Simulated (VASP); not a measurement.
# ZrTiN in VASP: further runs, part 2 of 2

VASP 6.6.1. Earlier steps stand in the parts before.

## Step 3: Single point, PBE

File INCAR:

```
PREC = Accurate ; ENCUT = 520
EDIFF = 1E-6 ; ISMEAR = 0
SIGMA = 0.2 ; LREAL = False
LASPH = True ; NELM = 100
ALGO = Normal ; ISIF = 2
LWAVE = False ; LCHARG = False
GGA = PE ; NBANDS = 70
```

File KPOINTS:

```
Automatic mesh
0
Gamma
  6 4 4
```

File POSCAR:

```
ZrTiN
1.0
    0.0000000000     -3.2522567000      0.0000000000
   -6.5045134000      0.0000000000      0.0000000000
    0.0000000000      0.0000000000     -8.0530003000
Zr Ti N
4 4 4
Direct
    0.5000000000      0.0000000000      0.3643680000
    0.5000000000      0.5000000000      0.3643680000
    0.0000000000      0.7500000000      0.6356320000
    0.0000000000      0.2500000000      0.6356320000
    0.5000000000      0.0000000000      0.9016920000
    0.5000000000      0.5000000000      0.9016920000
    0.0000000000      0.7500000000      0.0983080000
    0.0000000000      0.2500000000      0.0983080000
    0.5000000000      0.0000000000      0.6459730000
    0.5000000000      0.5000000000      0.6459730000
    0.0000000000      0.7500000000      0.3540270000
    0.0000000000      0.2500000000      0.3540270000
```

Potentials or basis: VASP PAW PBE potentials, release 64 (Zr_sv, Ti_sv, N).

On the command line:

```console
> cat potpaw_PBE.64/Zr_sv/POTCAR potpaw_PBE.64/Ti_sv/POTCAR potpaw_PBE.64/N/POTCAR > POTCAR
> mpirun -np 1 vasp_std > vasp.out
```

OUTCAR:

```text
PREC = Accurate
   ENCUT = 520
   EDIFF = 1E-6
   ISMEAR = 0
   LREAL = False
   LASPH = True
   NELM = 100
   ISIF = 2
   GGA = PE

 ion  position               nearest neighbor table
   1  0.500  0.000  0.364-   9 2.27  11 2.30  12 2.30  11 2.30  12 2.30   7 3.14   8 3.14   8 3.14
                             7 3.14   4 3.17   3 3.17   3 3.17   4 3.17   2 3.25   2 3.25
   2  0.500  0.500  0.364-  10 2.27  11 2.30  12 2.30  11 2.30  12 2.30   7 3.14   8 3.14   8 3.14
                             7 3.14   4 3.17   3 3.17   3 3.17   4 3.17   1 3.25   1 3.25
   3  0.000  0.750  0.636-  11 2.27  10 2.30   9 2.30   9 2.30  10 2.30   5 3.14   6 3.14   6 3.14
                             5 3.14   2 3.17   1 3.17   1 3.17   2 3.17   4 3.25   4 3.25
   4  0.000  0.250  0.636-  12 2.27  10 2.30   9 2.30   9 2.30  10 2.30   5 3.14   6 3.14   6 3.14
                             5 3.14   2 3.17   1 3.17   1 3.17   2 3.17   3 3.25   3 3.25
   5  0.500  0.000  0.902-   9 2.06   8 2.79   7 2.79   7 2.79   8 2.79   3 3.14   4 3.14   4 3.14
                             3 3.14
   6  0.500  0.500  0.902-  10 2.06   8 2.79   7 2.79   7 2.79   8 2.79   3 3.14   4 3.14   4 3.14
                             3 3.14
   7  0.000  0.750  0.098-  11 2.06   6 2.79   5 2.79   5 2.79   6 2.79   1 3.14   2 3.14   2 3.14
                             1 3.14
[... 1986 lines left out ...]

  FORCE on cell =-STRESS in cart. coord.  units (eV):
  Direction    XX          YY          ZZ          XY          YZ          ZX
  --------------------------------------------------------------------------------------
  -------------------------------------------------------------------------------------
  Total        0.1770195      0.1911658     -0.0602031      0.0000000      0.0000000      0.0000000
  in kB        1.6648467      1.7978918     -0.5662025      0.0000000      0.0000000      0.0000000
  external PRESSURE =       0.9655120 kB  Pullay stress =       0.0000000 kB

 VOLUME and BASIS-vectors are now :
 -----------------------------------------------------------------------------
  energy-cutoff  :      520.00
  volume of cell :      170.36
      direct lattice vectors                 reciprocal lattice vectors
     0.000000000 -3.252256700  0.000000000     0.000000000 -0.307478804  0.000000000
    -6.504513400  0.000000000  0.000000000    -0.153739402  0.000000000  0.000000000
     0.000000000  0.000000000 -8.053000300     0.000000000  0.000000000 -0.124177321

 POSITION                                       TOTAL-FORCE (eV/Angst)
 -----------------------------------------------------------------------------------
      0.00000     -1.62613     -2.93426        -0.000000      0.000000      0.028707
     -3.25226     -1.62613     -2.93426        -0.000000      0.000000      0.028707
     -4.87839      0.00000     -5.11874        -0.000000     -0.000000     -0.028707
     -1.62613      0.00000     -5.11874         0.000000     -0.000000     -0.028707
      0.00000     -1.62613     -7.26133         0.000000      0.000000     -0.072466
     -3.25226     -1.62613     -7.26133         0.000000      0.000000     -0.072466
     -4.87839      0.00000     -0.79167        -0.000000     -0.000000      0.072466
     -1.62613      0.00000     -0.79167        -0.000000     -0.000000      0.072466
      0.00000     -1.62613     -5.20202        -0.000000     -0.000000      0.051968
     -3.25226     -1.62613     -5.20202        -0.000000     -0.000000      0.051968
     -4.87839      0.00000     -2.85098         0.000000      0.000000     -0.051968
     -1.62613      0.00000     -2.85098         0.000000      0.000000     -0.051968
 -----------------------------------------------------------------------------------
    total drift:                               -0.000000     -0.000000     -0.000000

  FREE ENERGIE OF THE ION-ELECTRON SYSTEM (eV)
  ---------------------------------------------------
  free  energy   TOTEN  =      -113.5669164630 eV

  energy  without entropy=     -113.4281032266  energy(sigma->0) =     -113.49750984
```

OSZICAR:

```text
N       E                     dE             d eps       ncg     rms          rms(c)
DAV:   1     0.175933426033E+04    0.17593E+04   -0.57297E+04  5048   0.189E+03
DAV:   2     0.163198881078E+03   -0.15961E+04   -0.15471E+04  5092   0.604E+02
DAV:   3    -0.102223731755E+03   -0.26542E+03   -0.25752E+03  7368   0.219E+02
DAV:   4    -0.130394464839E+03   -0.28171E+02   -0.27781E+02  7128   0.672E+01
DAV:   5    -0.132657498302E+03   -0.22630E+01   -0.22566E+01  8656   0.162E+01    0.459E+01
DAV:   6    -0.115626516549E+03    0.17031E+02   -0.14349E+02  7008   0.473E+01    0.195E+01
DAV:   7    -0.114853358388E+03    0.77316E+00   -0.44476E+01  7554   0.259E+01    0.133E+01
DAV:   8    -0.113600077140E+03    0.12533E+01   -0.13091E+01  7242   0.125E+01    0.683E+00
DAV:   9    -0.113560582149E+03    0.39495E-01   -0.12622E+00  6832   0.398E+00    0.176E+00
DAV:  10    -0.113569661208E+03   -0.90791E-02   -0.31462E-01  7032   0.215E+00    0.885E-01
DAV:  11    -0.113566708719E+03    0.29525E-02   -0.41469E-02  7248   0.826E-01    0.257E-01
DAV:  12    -0.113566890373E+03   -0.18165E-03   -0.53001E-03  7184   0.313E-01    0.539E-02
DAV:  13    -0.113566920091E+03   -0.29718E-04   -0.36262E-04  7552   0.981E-02    0.335E-02
DAV:  14    -0.113566921748E+03   -0.16565E-05   -0.81159E-05  7352   0.356E-02    0.161E-02
DAV:  15    -0.113566916994E+03    0.47534E-05   -0.17524E-05  6200   0.178E-02    0.434E-03
DAV:  16    -0.113566915977E+03    0.10169E-05   -0.12310E-06  3400   0.593E-03    0.952E-04
DAV:  17    -0.113566916463E+03   -0.48580E-06   -0.38602E-07  3168   0.353E-03
   1 F= -.11356692E+03 E0= -.11349751E+03  d E =-.138813E+00
```

stdout:

```text
POSCAR found type information on POSCAR ZrTiN
 POSCAR found :  3 types and      12 ions
 scaLAPACK will be used
 LDA part: xc-table for (Slater+PW92), standard interpolation
 POSCAR, INCAR and KPOINTS ok, starting setup
 FFT: planning ... GRIDC
 FFT: planning ... GRID_SOFT
 FFT: planning ... GRID
 WAVECAR not read
 entering main loop
```

Wall time 14 min (1 thread of Intel Xeon 8259CL, shared host); peak memory 0.47 GiB.

What came out:

| Quantity | Value |
| --- | --- |
| Free energy | -113.5669 eV |
| Pressure | 0.1 GPa |
| Largest force | 0.072 eV/Å |
| Band gap on the k mesh | zero (bands 58 and 59 overlap by 1.00 eV) |

Forces in eV/Å, atoms in the order of the input:
```
Zr   0.000  0.000  0.029
Zr   0.000  0.000  0.029
Zr   0.000  0.000 -0.029
Zr   0.000  0.000 -0.029
Ti   0.000  0.000 -0.072
Ti   0.000  0.000 -0.072
Ti   0.000  0.000  0.072
Ti   0.000  0.000  0.072
N    0.000  0.000  0.052
N    0.000  0.000  0.052
N    0.000  0.000 -0.052
N    0.000  0.000 -0.052
```

## Step 4: Single point, PBE

File INCAR:

```
ALGO     = Normal         # electronic algorithm
EDIFF    = 1E-6           # SCF threshold, eV
ENCUT    = 520            # plane-wave cutoff, eV
GGA      = PE             # functional
ISIF     = 2              # what is computed and relaxed
ISMEAR   = 0              # smearing method
LASPH    = True           # aspherical terms in the spheres
LCHARG   = False          # write CHGCAR
LREAL    = False          # projectors in reciprocal space
LWAVE    = False          # write WAVECAR
NBANDS   = 70             # bands
NELM     = 100            # most SCF steps
PREC     = Accurate       # precision mode
SIGMA    = 0.2            # smearing width, eV
```

File KPOINTS:

```
k-points
0
Gamma
  6 4 4
```

File POSCAR:

```
ZrTiN
1.0
    0.0003790795     -3.2548903931      0.0006863057
   -6.5067412630      0.0007868916     -0.0012022169
   -0.0017716266      0.0020813133     -8.0322656215
Zr Ti N
4 4 4
Direct
    0.4999732217      0.0000111051      0.3638403005
    0.4999660171      0.5000124683      0.3638402357
    0.0000298765      0.7499879707      0.6361599977
    0.0000265862      0.2499884457      0.6361598291
    0.4999979566      0.0000029900      0.9022317130
    0.4999962897      0.5000000098      0.9022306020
    0.0000026030      0.7499977556      0.0977683050
    0.0000019412      0.2500002722      0.0977696270
    0.5000372408     -0.0000156954      0.6456176660
    0.5000349704      0.4999849255      0.6456165197
   -0.0000331012      0.7500153688      0.3543849064
   -0.0000336020      0.2500143839      0.3543802978
```

Potentials or basis: VASP PAW PBE potentials, release 64 (Zr_sv, Ti_sv, N).

On the command line:

```console
> cat potpaw_PBE.64/Zr_sv/POTCAR potpaw_PBE.64/Ti_sv/POTCAR potpaw_PBE.64/N/POTCAR > POTCAR
> mpirun -np 1 vasp_std > vasp.out
```

OUTCAR:

```text
EDIFF = 1E-6
   ENCUT = 520
   GGA = PE
   ISIF = 2
   ISMEAR = 0
   LASPH = True
   LREAL = False
   NELM = 100
   PREC = Accurate

 ion  position               nearest neighbor table
   1  0.500  0.000  0.364-   9 2.26  11 2.30  12 2.30  12 2.30  11 2.30   8 3.14   7 3.14   8 3.14
                             7 3.14   3 3.17   4 3.17   3 3.17   4 3.18   2 3.25   2 3.25
   2  0.500  0.500  0.364-  10 2.26  12 2.30  11 2.30  11 2.30  12 2.30   7 3.14   8 3.14   7 3.14
                             8 3.14   4 3.17   3 3.17   4 3.17   3 3.18   1 3.25   1 3.25
   3  0.000  0.750  0.636-  11 2.26   9 2.30  10 2.30  10 2.30   9 2.30   6 3.14   5 3.14   6 3.14
                             5 3.14   1 3.17   2 3.17   1 3.17   2 3.18   4 3.25   4 3.25
   4  0.000  0.250  0.636-  12 2.26   9 2.30  10 2.30   9 2.30  10 2.30   5 3.14   6 3.14   5 3.14
                             6 3.14   2 3.17   1 3.17   2 3.17   1 3.18   3 3.25   3 3.25
   5  0.500  0.000  0.902-   9 2.06   7 2.79   8 2.79   7 2.79   8 2.79   4 3.14   3 3.14   4 3.14
                             3 3.14
   6  0.500  0.500  0.902-  10 2.06   8 2.79   7 2.79   8 2.79   7 2.79   3 3.14   4 3.14   3 3.14
                             4 3.14
   7  0.000  0.750  0.098-  11 2.06   5 2.79   6 2.79   5 2.79   6 2.79   2 3.14   1 3.14   2 3.14
                             1 3.14
   8  0.000  0.250  0.098-  12 2.06   6 2.79   5 2.79   6 2.79   5 2.79   1 3.14   2 3.14   1 3.14
                             2 3.14
   9  0.500  1.000  0.646-   5 2.06   1 2.26   3 2.30   4 2.30   4 2.30   3 2.30
  10  0.500  0.500  0.646-   6 2.06   2 2.26   4 2.30   3 2.30   3 2.30   4 2.30
  11  1.000  0.750  0.354-   7 2.06   3 2.26   1 2.30   2 2.30   2 2.30   1 2.30
  12  1.000  0.250  0.354-   8 2.06   4 2.26   2 2.30   1 2.30   1 2.30   2 2.30

  LATTYP: Found a triclinic cell.
 ALAT       =     3.2548904875
 B/A-ratio  =     2.8274311458
 C/A-ratio  =     2.4677530987
 COS(alpha) =     0.0000458563
 COS(beta)  =     0.0004699984
 COS(gamma) =     0.7071879886

  Lattice vectors:

 A1 = (  -0.0003790795,   3.2548903931,  -0.0006863057)
 A2 = (   6.5059831040,   6.5089938946,  -0.0001703945)
 A3 = (  -0.0017716266,   0.0020813133,  -8.0322656215)
[... 181 lines left out ...]
 Gauss-broadening in eV      SIGMA  =   0.20
  energy-cutoff  :      520.00
  volume of cell :      170.11
 maximum number of plane-waves:      4622
   NGX = 13   NGY = 25   NGZ = 29

 number of electron     116.0000026 magnetization

 Free energy of the ion-electron system (eV)
  ---------------------------------------------------
  ext. energy  EPLUGINS =         0.00000000
  ---------------------------------------------------
  free energy    TOTEN  =      -113.56827658 eV

  energy without entropy =     -113.42710131  energy(sigma->0) =     -113.49768894

 E-fermi :   9.7855     XC(G=0): -11.9488

 val. band max:        9.7678955472   @ k =   0.3333   0.5000   0.5000
 cond. band min:       9.7931595339   @ k =  -0.1667   0.2500   0.0000
 fundamental gap:      0.0252639867
 Fermi energy:         9.7855455070

 k-point     1 :       0.0000    0.0000    0.0000
  band No.  band energies     occupation
      1     -46.9425      2.00000
      2     -46.8685      2.00000
      3     -46.8683      2.00000
      4     -46.8146      2.00000
      5     -39.4034      2.00000
      6     -39.2979      2.00000
[... 1741 lines left out ...]
     69      12.6794      0.00000
     70      12.6814      0.00000

 [... further k-points ...]

------------------------ aborting loop because EDIFF is reached ----------------------------------------

  FORCE on cell =-STRESS in cart. coord.  units (eV):
  Direction    XX          YY          ZZ          XY          YZ          ZX
  --------------------------------------------------------------------------------------
  -------------------------------------------------------------------------------------
  Total        0.2415813      0.1928250      0.3281104      0.0373512      0.0535798     -0.0458582
  in kB        2.2752860      1.8160840      3.0902428      0.3517852      0.5046305     -0.4319064
  external PRESSURE =       2.3938709 kB  Pullay stress =       0.0000000 kB

 VOLUME and BASIS-vectors are now :
 -----------------------------------------------------------------------------
  energy-cutoff  :      520.00
  volume of cell :      170.11
      direct lattice vectors                 reciprocal lattice vectors
     0.000379080 -3.254890393  0.000686306    -0.000037140 -0.307230029 -0.000079601
    -6.506741263  0.000786892 -0.001202217    -0.153686771 -0.000017892  0.000033893
    -0.001771627  0.002081313 -8.032265622     0.000023000 -0.000026248 -0.124497887

 POSITION                                       TOTAL-FORCE (eV/Angst)
 -----------------------------------------------------------------------------------
     -0.00053     -1.62660     -2.92212        -0.000028     -0.000020      0.016784
     -3.25391     -1.62618     -2.92272        -0.000101     -0.000074      0.016717
     -4.88110      0.00182     -5.11071         0.000028      0.000020     -0.016784
     -1.62774      0.00143     -5.11011         0.000101      0.000074     -0.016717
     -0.00143     -1.62556     -7.24662         0.000151      0.000067     -0.030544
     -3.25478     -1.62516     -7.24721        -0.000273      0.000058     -0.030961
     -4.88021      0.00079     -0.78620        -0.000151     -0.000067      0.030544
     -1.62686      0.00039     -0.78561         0.000273     -0.000058      0.030961
     -6.50759     -1.62544     -5.18663        -0.000255      0.000307      0.015656
     -3.25423     -1.62582     -5.18602        -0.000380      0.000281      0.015790
     -4.88040     -3.25345     -2.84673         0.000255     -0.000307     -0.015656
     -1.62703     -3.25385     -2.84609         0.000380     -0.000281     -0.015790
 -----------------------------------------------------------------------------------
    total drift:                                0.058323      0.032048     -0.013752

  FREE ENERGIE OF THE ION-ELECTRON SYSTEM (eV)
  ---------------------------------------------------
  free  energy   TOTEN  =      -113.5682765761 eV

  energy  without entropy=     -113.4271013070  energy(sigma->0) =     -113.49768894
```

OSZICAR:

```text
N       E                     dE             d eps       ncg     rms          rms(c)
DAV:   1     0.176135155157E+04    0.17614E+04   -0.57091E+04  7288   0.190E+03
DAV:   2     0.163347670550E+03   -0.15980E+04   -0.15494E+04  7378   0.606E+02
DAV:   3    -0.102607955329E+03   -0.26596E+03   -0.25773E+03 10662   0.219E+02
DAV:   4    -0.130367946156E+03   -0.27760E+02   -0.27389E+02 10280   0.670E+01
DAV:   5    -0.132605701637E+03   -0.22378E+01   -0.22307E+01 12400   0.161E+01    0.459E+01
DAV:   6    -0.115612296037E+03    0.16993E+02   -0.14305E+02 10144   0.471E+01    0.195E+01
DAV:   7    -0.114848856045E+03    0.76344E+00   -0.44178E+01 10950   0.258E+01    0.133E+01
DAV:   8    -0.113600968616E+03    0.12479E+01   -0.13195E+01 10484   0.125E+01    0.683E+00
DAV:   9    -0.113561610706E+03    0.39358E-01   -0.12586E+00  9880   0.402E+00    0.176E+00
DAV:  10    -0.113581932015E+03   -0.20321E-01   -0.38121E-01 10224   0.314E+00    0.126E+00
DAV:  11    -0.113576699784E+03    0.52322E-02   -0.21777E-01 10232   0.275E+00    0.895E-01
DAV:  12    -0.113567845454E+03    0.88543E-02   -0.55058E-02  9968   0.141E+00    0.198E-01
DAV:  13    -0.113568217504E+03   -0.37205E-03   -0.72563E-03 10208   0.416E-01    0.650E-02
DAV:  14    -0.113568266525E+03   -0.49021E-04   -0.55247E-04 11664   0.108E-01    0.360E-02
DAV:  15    -0.113568280511E+03   -0.13986E-04   -0.10376E-04 10936   0.506E-02    0.209E-02
DAV:  16    -0.113568277427E+03    0.30845E-05   -0.25682E-05 10544   0.211E-02    0.917E-03
DAV:  17    -0.113568276576E+03    0.85055E-06   -0.43868E-06  6616   0.910E-03
   1 F= -.11356828E+03 E0= -.11349769E+03  d E =-.141175E+00
```

Wall time 23 min (1 thread of Intel Xeon 8259CL, shared host); peak memory 0.57 GiB.

What came out:

* Free energy: -113.5683 eV
* Pressure: 0.2 GPa
* Largest force: 0.031 eV/Å
* Band gap on the k mesh: zero (bands 58 and 59 overlap by 0.99 eV)

Forces in eV/Å, atoms in the order of the input:
```
Zr   0.000  0.000  0.017
Zr   0.000  0.000  0.017
Zr   0.000  0.000 -0.017
Zr   0.000  0.000 -0.017
Ti   0.000  0.000 -0.031
Ti   0.000  0.000 -0.031
Ti   0.000  0.000  0.031
Ti   0.000  0.000  0.031
N    0.000  0.000  0.016
N    0.000  0.000  0.016
N    0.000  0.000 -0.016
N    0.000  0.000 -0.016
```

## Step 5: Overview

| cell | k mesh | smearing | gap on the mesh (eV) | pressure (GPa) | largest force (eV/Å) |
| --- | --- | --- | --- | --- | --- |
| a = 3.349, b = 3.349, c = 8.356 Å, 6 atoms, atomic positions A | 12 × 12 × 6 | gaussian 0.1 eV | none | -13.7 | 0.03 |
| a = 3.252, b = 6.505, c = 8.053 Å, 12 atoms, atomic positions B | 6 × 4 × 4 | gaussian 0.2 eV | none | 0.1 | 0.07 |
| a = 3.255, b = 6.507, c = 8.032 Å, 12 atoms, atomic positions C | 6 × 4 × 4 | gaussian 0.2 eV | none | 0.2 | 0.03 |

Alike in all rows: task single point; level PBE; potentials or basis VASP PAW PBE potentials, release 64 (Zr_sv, Ti_sv, N); no spin polarisation; cutoff (eV) 520.

Caveats: the cell stands under tension (at least some runs).

Total energies depend on the potentials used, so only differences within one code and one set of settings carry meaning.

The gap in the log of VASP goes by the Fermi energy; the results here count the filled bands.